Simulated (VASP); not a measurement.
Runs of VASP 6.6.1 on PtS2. Symmetry: P-3m1, No. 164, trigonal system. Conventional cell: a = 3.543 Å, b = 3.543 Å, c = 5.039 Å, α = 90.00°, β = 90.00°, γ = 120.00°. Within 3.2 Å of Pt (site symmetry -3m) lie 6 S at 2.40 Å. S (site symmetry 3m) has 3 Pt at 2.40 Å and 6 S at 3.25 Å within 3.3 Å. 

```csv
spin,fixed moment (μB),pressure (GPa),moment (μB),largest force (eV/Å)
collinear,-,-3.1,0.00,0.60
collinear,4.0,16.3,4.00,1.46
"collinear, zero start",0.0,-3.1,0.00,0.60
collinear,2.0,(a),2.00,0.69
collinear,1.0,-0.9,1.00,0.01
```

Alike in all rows: task single point; level PBEsol; potentials or basis VASP PAW PBE potentials, release 64 (Pt, S); cell as given; k mesh 6 × 6 × 4; cutoff (eV) 500; smearing gaussian 0.05 eV.

**Question.** Estimate the missing entries.

**Answer.** (a) 2.9.

Caveats: the PAW data sets were made with another functional, which shifts forces and pressure a little; the total moment is fixed, so each spin has its own Fermi level and the state may be an excited one (at least some runs); the cell stands under tension (at least some runs); the cell stands under pressure (at least some runs); the total moment is fixed, so each spin has its own Fermi level (at least some runs).

Run times: 5 timed runs behind this (PBEsol single point; inputs of 3 atoms) took 37 to 58 s of wall time each (median 47 s), on one MPI rank of Intel Xeon 8481C. Launch command: `mpirun -np 1 vasp_std > vasp.out`. The hosts were shared, so the times are rough.
